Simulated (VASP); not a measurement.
**NbC: single point with revPBE+D4**

Crystal: NbC.

```
Nb C
1.0
     0.00000    2.22446    2.22446
     2.22446    0.00000    2.22446
     2.22446    2.22446    0.00000
Nb C
1 1
Direct
  0.00000 0.00000 0.00000
  0.50000 0.50000 0.50000
```

| Item | Value |
| --- | --- |
| Program | VASP 6.6.1 |
| Task | single point |
| Functional | revPBE |
| Dispersion | D4 |
| Potentials or basis | VASP PAW PBE potentials, release 64 (Nb_sv, C) |
| Cutoff | 600 eV |
| k mesh | 10 × 10 × 10 |
| Occupations | fermi-dirac, width 0.05 eV |
| Spin | no spin polarisation |
| Dipole correction | no |
| Further INCAR settings | ALGO = Normal; EDIFF = 1e-06; NBANDS = 16 |

| Item | Value |
| --- | --- |
| Pressure | -0.8 GPa |
| Band gap on the k mesh | zero (an odd number of electrons rules out a gap without spin polarisation) |
| Dispersion energy per atom | -0.609 eV |

Levels at points of the mesh, in eV from the Fermi level:
```
           k point  band 6  band 7  band 8  band 9  band 10  band 11  band 12  band 13
(0.00, 0.00, 0.00)   -1.27   -1.27   -1.27   -0.16    -0.16    -0.16     0.42     0.42
(0.50, 0.00, 0.00)   -7.58   -5.13   -5.13    2.25     2.25     3.71     5.88     9.15
(0.50, 0.50, 0.00)   -4.18   -3.79   -1.25   -1.25     2.09     3.37     3.37     6.68
```

Wall time 22 s on 1 thread of Intel(R) Xeon(R) Platinum 8375C CPU @ 2.90GHz (Ice Lake), with other jobs on the host, peak memory 0.17 GiB.

Caveat: the PAW data sets were made with another functional, which shifts forces and pressure a little.
